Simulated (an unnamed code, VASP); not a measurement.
## ScAl5 in VASP and in the unnamed code

```
Sc Al
1.0
     0.00062    0.00033    4.10992
    -2.06490   -6.15088   -0.00056
     8.17043    0.02893    0.00151
Sc Al
2 10
Direct
  0.50000 0.00000 0.25001
  0.49999 0.99999 0.74999
  0.00001 0.99999 0.00000
  0.99999 0.00002 0.50001
  0.99994 0.66029 0.16445
  0.99995 0.66029 0.66446
  0.00003 0.33973 0.33554
  0.00007 0.33971 0.83556
  0.49991 0.65980 0.41437
  0.49996 0.65983 0.91439
  0.50007 0.34018 0.08562
  0.50006 0.34019 0.58562
```

Change from the starting cell: cell x2, atoms moved at random (sigma 0.1 Å) and cell strained at random (1.5 %), then relaxed without symmetry.

Alike in both runs: functional PBE; k mesh 6 × 4 × 4; occupations gaussian, width 0.2 eV; no spin polarisation.

The unnamed code relaxed the structure, and its values are those at the end. VASP's run is a single point on that final structure, the one shown.

```csv
,VASP,unnamed code
version,VASP 6.6.1,unnamed code
potentials or method,"VASP PAW PBE potentials, release 64 (Sc_sv, Al)","scalar-relativistic, plane waves, PAW"
plane-wave cutoff (eV),520,420
valence electrons in the cell,52,52
```

|  | VASP | unnamed code | unnamed code less VASP |
| --- | --- | --- | --- |
| gap on the k mesh at the Fermi level (eV) | none | none | - |
| pressure (GPa) | 0.1 | 0.1 | -0.01 |
| rms of the force components (eV/Å) | 0.009 | 0.006 | -0.0027 |

A gap of «none» marks a metal or a gap that the smearing closes.

Run times:

- unnamed code: 231 s of wall time on 1 thread of an AMD EPYC (Zen 3), started by `dft run input.yaml --threads 1 --pin off --max-ram 2560MiB --backend cpu --events-out ev --progress --plain --runs-dir out`.

Each run was timed once on a host shared with other jobs, which can slow it. The unnamed code's time covers its whole relaxation, of 5 steps. The unnamed code was a development build. These times show the scale of the cost.
